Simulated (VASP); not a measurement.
# Al15RuO24 (a cell with a defect) in VASP: a series of runs

Aim: see how the results for Al15RuO24 (a cell with a defect) move with the level of theory and the settings. Levels: PBE, r2SCAN. Tasks: single point.

Everything below comes from runs of VASP 6.6.1. Logs are shortened: lines on timing, memory, paths and dates and some standing lists are left out, and cuts for length are marked.

## 1. The cell of the first run

The cell holds a defect, 40 atoms: a = 5.181 Å, b = 10.361 Å, c = 10.361 Å, α = 55.29°, β = 55.29°, γ = 55.29°.

## 2. Single point, PBE, collinear spin, ferromagnetic start

File INCAR:

```
SYSTEM = Al15RuO24
ALGO = Normal
EDIFF = 1E-6
ENCUT = 520
GGA = PE
GGA_COMPAT = .False.
ISIF = 2
ISMEAR = -1
ISPIN = 2
LASPH = .True.
LCHARG = .True.
LELF = .True.
LMAXMIX = 4
LORBIT = 11
LREAL = Auto
LVHAR = .True.
LWAVE = .False.
MAGMOM = 0 0 0 0 0 0 0 0 0 0 0 0 0 0 0 0.66 0 0 0.01 0 0.02 0 0 0 0 0.02 0 0.02 0.02 0.03 0 0 0 0 0 0 0 0 0 0
NBANDS = 132
NELM = 200
NUPDOWN = 1.0
PREC = Accurate
SIGMA = 0.01
```

File KPOINTS:

```
Automatic mesh
0
Gamma
  1 1 1
  0.25 0.25 0.25
```

File POSCAR:

```
Al15RuO24
1.0
    2.4039417622      1.3879164235      4.3742070937
   -4.8078835245      2.7758328471      8.7484141875
    0.0000000000     -5.5516656942      8.7484141875
Al Ru O
15 1 24
Direct
    0.6506438365      0.3224102287      0.3185696588
    0.1496626393      0.0745733750      0.0727542015
    0.3580059377      0.1729024225      0.1741253771
    0.6484669492      0.3223216578      0.8266774337
    0.8532443366      0.4266742238      0.9249395927
    0.1562690933      0.0706569342      0.5746686880
    0.3516668683      0.1742757782      0.6781493938
    0.6446647038      0.8265835544      0.3244553415
    0.8561132034      0.9249744848      0.4253637872
    0.1502384817      0.5761717421      0.0714288083
    0.3501888823      0.6811567143      0.1715257038
    0.6511106479      0.8238517571      0.8228052802
    0.8534809960      0.9264028810      0.9255161331
    0.1453103719      0.5744758060      0.5753291151
    0.3523096426      0.6757291092      0.6775106219
    0.8486223435      0.4246657060      0.4239047562
    0.4454537774      0.0279101888      0.3740765425
    0.9479294692      0.1235642170      0.2767683820
    0.0624906985      0.3747052276      0.2108901460
    0.7517887574      0.2216900282      0.0272064362
    0.2782461023      0.2657641035      0.4743745645
    0.5543331518      0.4722307543      0.1237629672
    0.4459046795      0.0275346866      0.8749450507
    0.9457509403      0.1246316998      0.7780360849
    0.0568691651      0.3747313507      0.7215705983
    0.7566905437      0.2110132048      0.5315576647
    0.2502054284      0.2765585707      0.9720082255
    0.5348749291      0.4737168017      0.6389451495
    0.4227895387      0.5306306341      0.3742523995
    0.9454939595      0.6397036083      0.2657773529
    0.0582657234      0.8775789263      0.2206431308
    0.7509788462      0.7225320410      0.0273786529
    0.2514617887      0.7770045829      0.4719433403
    0.5584498556      0.9732281053      0.1236258153
    0.4453289121      0.5290176892      0.8756032064
    0.9394770562      0.6258759618      0.7794448495
    0.0585489266      0.8739746226      0.7223623937
    0.7498400410      0.7221784491      0.5272450726
    0.2534625722      0.7805728762      0.9685008382
    0.5612101671      0.9676782692      0.6257798831
```

Potentials or basis: VASP PAW PBE potentials, release 64 (Al, Ru_pv, O).

On the command line:

```sh
$ cat potpaw_PBE.64/Al/POTCAR potpaw_PBE.64/Ru_pv/POTCAR potpaw_PBE.64/O/POTCAR > POTCAR
$ mpirun -np 1 vasp_std > vasp.out
```

OUTCAR:

```text
SYSTEM = Al15RuO24
   EDIFF = 1E-6
   ENCUT = 520
   GGA = PE
   ISIF = 2
   ISMEAR = -1
   ISPIN = 2
   LASPH = .True.
   LORBIT = 11
   LREAL = Auto
   NELM = 200
   NUPDOWN = 1.0
   PREC = Accurate

 ion  position               nearest neighbor table
   1  0.651  0.322  0.319-  21 1.83  22 1.85  18 1.86  19 2.00  29 2.03  26 2.06  16 2.68   3 2.83
                            11 2.87   7 2.87   5 3.21   9 3.24  16 3.27
   2  0.150  0.075  0.073-  31 1.86  23 1.87  20 1.87  27 1.97  18 1.98  34 1.99   3 2.66  13 2.82
                             5 2.82   9 2.82  11 3.22   7 3.23   3 3.24
   3  0.358  0.173  0.174-  19 1.86  20 1.87  17 1.87  34 1.95  27 1.98  18 1.99   2 2.66   8 2.78
                             4 2.79   1 2.83   2 3.24   6 3.28  10 3.30
   4  0.648  0.322  0.827-  28 1.84  27 1.87  24 1.88  20 1.96  25 1.99  35 2.00   5 2.67   3 2.79
                             7 2.82  15 2.83  13 3.24   5 3.25  16 3.30
   5  0.853  0.427  0.925-  36 1.86  22 1.87  27 1.88  35 1.98  25 1.99  20 2.00   4 2.67  14 2.80
                            10 2.82   2 2.82   1 3.21  12 3.25   4 3.25
   6  0.156  0.071  0.575-  26 1.87  37 1.87  17 1.87  21 1.97  40 1.97  24 1.99   7 2.67   9 2.80
                            13 2.81  16 2.84  15 3.23   3 3.28   7 3.29
   7  0.352  0.174  0.678-  23 1.86  26 1.86  25 1.88  21 1.93  24 1.98  40 2.02   6 2.67  12 2.81
                             4 2.82   1 2.87   2 3.23  14 3.27   6 3.29
   8  0.645  0.827  0.324-  30 1.84  33 1.87  34 1.88  17 1.96  38 1.98  31 2.01   9 2.67   3 2.78
                            11 2.83  15 2.83   9 3.23  13 3.26  16 3.30
   9  0.856  0.925  0.425-  33 1.87  18 1.87  40 1.87  31 1.98  38 1.99  17 2.00   8 2.67   6 2.80
[... 37 lines left out ...]
  39  0.253  0.781  0.969-  12 1.86  13 1.87  11 1.97  10 1.99
  40  0.561  0.968  0.626-  12 1.85   9 1.87   6 1.97   7 2.02

  LATTYP: Found a base centered monoclinic cell.
 ALAT       =    14.1357249094
 B/A-ratio  =     0.6802457681
 C/A-ratio  =     0.3664920514
 COS(beta)  =    -0.1016821369

  Lattice vectors:

 A1 = (   7.2118252867,  -1.3879164236,  -4.3742070938)
 A2 = (   2.4039417622,   6.9395821177,  -4.3742070938)
 A3 = (   2.4039417622,   1.3879164235,   4.3742070937)

Analysis of symmetry for initial positions (statically):
=====================================================================
 Subroutine PRICEL returns:
 Original cell was already a primitive cell.

 Routine SETGRP: Setting up the symmetry group for a
 base centered monoclinic supercell.

 Subroutine GETGRP returns: Found  1 space group operations
 (whereof  1 operations were pure point group operations)
 out of a pool of  4 trial point group operations.

The static configuration has the point symmetry C_1 .

Analysis of symmetry for dynamics (positions and initial velocities):
=====================================================================
 Subroutine PRICEL returns:
 Original cell was already a primitive cell.

 Routine SETGRP: Setting up the symmetry group for a
 base centered monoclinic supercell.

 Subroutine GETGRP returns: Found  1 space group operations
 (whereof  1 operations were pure point group operations)
 out of a pool of  4 trial point group operations.

The dynamic configuration has the point symmetry C_1 .

Analysis of structural, dynamic, and magnetic symmetry:
=====================================================================
 Subroutine PRICEL returns:
 Original cell was already a primitive cell.

 Routine SETGRP: Setting up the symmetry group for a
 base centered monoclinic supercell.

 Subroutine GETGRP returns: Found  1 space group operations
 (whereof  1 operations were pure point group operations)
 out of a pool of  4 trial point group operations.

The overall configuration has the point symmetry C_1 .

 Subroutine INISYM returns: Found  1 space group operations
 (whereof  1 operations are pure point group operations),
 and found     1 'primitive' translations

----------------------------------------------------------------------------------------

                                     Primitive cell

  volume of cell :     350.2659

  direct lattice vectors                    reciprocal lattice vectors
     2.403941762  1.387916424  4.374207094     0.207991728  0.120084080  0.076204287
    -4.807883525  2.775832847  8.748414187    -0.103995864  0.060042040  0.038102144
[... 125 lines left out ...]
   NGX,Y,Z   is equivalent  to a cutoff of  12.84, 12.84, 12.84 a.u.
   NGXF,Y,Z  is equivalent  to a cutoff of  25.67, 25.67, 25.67 a.u.
 SYSTEM =  Al15RuO24
   PREC   = accura    normal or accurate (medium, high low for compatibility)
   ISTART =      0    job   : 0-new  1-cont  2-samecut
   ICHARG =      2    charge: 1-file 2-atom 10-const
   ISPIN  =      2    spin polarized calculation?
   LNONCOLLINEAR =      F non collinear calculations
   LSORBIT =      F    spin-orbit coupling
   LASPH  =      T    aspherical Exc in radial PAW
   ENCUT  =  520.0 eV  38.22 Ry    6.18 a.u.   9.63 19.27 19.27*2*pi/ulx,y,z
   NELM   =    200;   NELMIN=  2; NELMDL= -5     # of ELM steps
   EDIFF  = 0.1E-05   stopping-criterion for ELM
   LREAL  =      T    real-space projection
   EDIFFG = 0.1E-04   stopping-criterion for IOM
   NSW    =      0    number of steps for IOM
   IBRION =     -1    ionic relax: 0-MD 1-quasi-New 2-CG
   NFREE  =      0    steps in history (QN), initial steepest desc. (CG)
   ISIF   =      2    stress and relaxation
   ISYM   =      2    0-nonsym 1-usesym 2-fastsym
   POTIM  = 0.5000    time-step for ionic-motion
   TEBEG  =    0.0;   TEEND  =   0.0 temperature during run
   PSTRESS=    0.0 pullay stress
   NELECT =     203.0000    total number of electrons
   NUPDOWN=       1.0000    fix difference up-down
   EMIN   =  10.00;   EMAX   =-10.00  energy-range for DOS
   EFERMI =   0.00;   METHOD = LEGACY
   ISMEAR =    -1;   SIGMA  =   0.01  broadening in eV -4-tet -1-fermi 0-gaus
   EFERMI_NEDOS =   21; number of points for ismear=-14 and -15
   IALGO  =     38    algorithm
   IMIX   =      4    mixing-type and parameters
     AMIX     =   0.40;   BMIX     =  1.00
     AMIX_MAG =   1.60;   BMIX_MAG =  1.00
  volume/ion in A,a.u.               =       8.76        59.09
  Fermi-wavevector in a.u.,A,eV,Ry     =   1.364921  2.579327 25.347786  1.863010
  Thomas-Fermi vector in A             =   2.491195
   LORBIT       =     11    0 simple, 1 ext, 2 COOP (PROOUT), +10 PAW based schemes
   GGA     = PE    functional components
   LHFCALC =     F    Hartree Fock is set to
   AEXX    =    0.0000 exact exchange contribution
   IVDW    =     0    specifies the selected vdW correction
   LEPSILON=     F    determine dielectric tensor
   LRPA    =     F    only Hartree local field effects (RPA)
 spin polarized calculation
  energy-cutoff  :      520.00
  volume of cell :      350.27
 maximum number of plane-waves:      9444
 NGX is ok and might be reduce to    40

 number of electron     203.0000012 magnetization       0.9999615

 Free energy of the ion-electron system (eV)
  ---------------------------------------------------
  ext. energy  EPLUGINS =         0.00000000
  ---------------------------------------------------
  free energy    TOTEN  =      -297.72715373 eV

  energy without entropy =     -297.72715368  energy(sigma->0) =     -297.72715370

 E-fermi :   8.5776     XC(G=0): -11.6697

 val. band max:        8.4200946750   @ k =   0.2500   0.2500   0.2500
 cond. band min:       8.7350133928   @ k =   0.2500   0.2500   0.2500
 fundamental gap:      0.3149187178
 Fermi energy:         8.3982158097

 spin component 1

 k-point     1 :       0.2500    0.2500    0.2500
  band No.  band energies     occupation
      1     -35.3166      1.00000
      2     -34.6137      1.00000
      3     -34.4048      1.00000
      4     -12.9178      1.00000
      5     -11.9552      1.00000
      6     -11.9292      1.00000
[... 105 lines left out ...]
    112      15.6008      0.00000
    113      15.6527      0.00000
 Fermi energy:         8.5775542500

 spin component 2

 k-point     1 :       0.2500    0.2500    0.2500
  band No.  band energies     occupation
      1     -34.2759      1.00000
      2     -34.1252      1.00000
      3     -34.0438      1.00000
      4     -12.9098      1.00000
      5     -11.9434      1.00000
      6     -11.9250      1.00000
[... 105 lines left out ...]
    112      15.6080      0.00000
    113      15.6668      0.00000
 [bands above 113 left out]

------------------------ aborting loop because EDIFF is reached ----------------------------------------

  FORCE on cell =-STRESS in cart. coord.  units (eV):
  Direction    XX          YY          ZZ          XY          YZ          ZX
  --------------------------------------------------------------------------------------
  -------------------------------------------------------------------------------------
  Total        9.7181662      9.5008996      8.5043520     -0.3082766     -0.3583679     -0.1752614
  in kB       44.4525894     43.4587741     38.9003914     -1.4101110     -1.6392372     -0.8016761
  external PRESSURE =      42.2705850 kB  Pullay stress =       0.0000000 kB

 VOLUME and BASIS-vectors are now :
 -----------------------------------------------------------------------------
  energy-cutoff  :      520.00
  volume of cell :      350.27
      direct lattice vectors                 reciprocal lattice vectors
     2.403941762  1.387916424  4.374207094     0.207991728  0.120084080  0.076204287
    -4.807883525  2.775832847  8.748414187    -0.103995864  0.060042040  0.038102144
     0.000000000 -5.551665694  8.748414187    -0.000000000 -0.120084080  0.038102144

 POSITION                                       TOTAL-FORCE (eV/Angst)
 -----------------------------------------------------------------------------------
      0.01400      0.02940      8.45361         0.005502      0.022297     -0.009714
      0.00124      0.01082      1.94354         0.001222      0.002738     -0.009822
      0.02933      0.01014      4.60194         0.006576      0.002643      0.000282
      0.00919     -2.79471     12.88845         0.003982     -0.015971     -0.009068
     -0.00025     -2.76635     15.55674        -0.001836     -0.004877      0.019879
      0.03595     -2.77735      6.32913         0.013487     -0.007523     -0.008032
[... 32 lines left out ...]
     -3.14359     -2.85827     16.41032         0.000346      0.000244     -0.000639
     -3.30337     -0.00909     16.39508         0.004682      0.007117     -0.000275
 -----------------------------------------------------------------------------------
    total drift:                               -0.006459      0.003043      0.001867

  FREE ENERGIE OF THE ION-ELECTRON SYSTEM (eV)
  ---------------------------------------------------
  free  energy   TOTEN  =      -297.7271537268 eV

  energy  without entropy=     -297.7271536782  energy(sigma->0) =     -297.72715370

 total charge

# of ion       s       p       d       tot
------------------------------------------
    1        0.311   0.391   0.000   0.701
    2        0.309   0.394   0.000   0.702
    3        0.309   0.396   0.000   0.706
    4        0.310   0.394   0.000   0.704
    5        0.307   0.389   0.000   0.696
    6        0.308   0.390   0.000   0.698
[... 32 lines left out ...]
   39        1.547   3.634   0.000   5.181
   40        1.547   3.632   0.000   5.178
--------------------------------------------------
tot         42.070  99.137   5.957 147.165

 magnetization (x)

# of ion       s       p       d       tot
------------------------------------------
    1        0.000  -0.000   0.000  -0.000
    2        0.000   0.000   0.000   0.000
    3       -0.000  -0.000   0.000  -0.000
    4       -0.000  -0.000   0.000  -0.000
    5        0.000  -0.000   0.000  -0.000
    6        0.001   0.000   0.000   0.001
[... 32 lines left out ...]
   39       -0.000  -0.000   0.000  -0.000
   40       -0.000  -0.000   0.000  -0.000
--------------------------------------------------
tot          0.013   0.125   0.784   0.922
```

Wall time 10 min (1 thread of Oxide Virtual Turin-like, shared host); peak memory 0.73 GiB.

What came out:

```yaml
Free_energy: -297.7272 eV
Pressure: 4.2 GPa
Largest_force: 0.031 eV/Å
Net_moment: 1.00 μB per cell
Site_moments: Al -0.00, +0.00 (each value once); Ru +0.80; O +0.00, +0.01, +0.02, -0.00, +0.03 (each value once) μB
Valence_electrons_inside_the_program's_atomic_spheres: Al 0.70, 0.71, 0.69 (each value once); Ru 12.57; O 5.18, 5.14, 5.16, 5.17, 5.15 (each value once)
```

Forces in eV/Å, atoms in the order of the input:
```
Al   0.006  0.022 -0.010
Al   0.001  0.003 -0.010
Al   0.007  0.003  0.000
Al   0.004 -0.016 -0.009
Al  -0.002 -0.005  0.020
Al   0.013 -0.008 -0.008
Al   0.006 -0.015  0.000
Al  -0.007  0.012 -0.013
Al  -0.011  0.009  0.013
Al  -0.007  0.001 -0.006
Al   0.005  0.015 -0.003
Al  -0.005 -0.008 -0.013
Al   0.008 -0.009  0.011
Al   0.002 -0.001  0.001
Al  -0.005 -0.016  0.014
Ru   0.008  0.025  0.006
O   -0.009 -0.004  0.002
O   -0.004 -0.003  0.005
O    0.004  0.018 -0.010
O    0.000  0.001  0.003
O    0.003 -0.001  0.008
O   -0.006 -0.015  0.003
O    0.001  0.003  0.006
O   -0.009  0.010 -0.001
O    0.007  0.010 -0.005
O    0.003 -0.025 -0.017
O   -0.005  0.004 -0.003
O   -0.016 -0.012  0.013
O   -0.017  0.001 -0.001
O   -0.007 -0.007  0.004
O    0.000 -0.008  0.005
O    0.009 -0.005  0.006
O    0.011 -0.002  0.003
O    0.004 -0.004  0.001
O    0.005  0.008 -0.002
O    0.001  0.004 -0.005
O   -0.002  0.009  0.000
O   -0.002 -0.002 -0.009
O    0.000  0.000 -0.001
O    0.005  0.007  0.000
```

Caveat: the k points lie up to 1.22 Å⁻¹ apart, too coarse for converged energies, forces and pressures; the total moment is fixed, so each spin has its own Fermi level and the state may be an excited one.

[end of part 1 of 2]
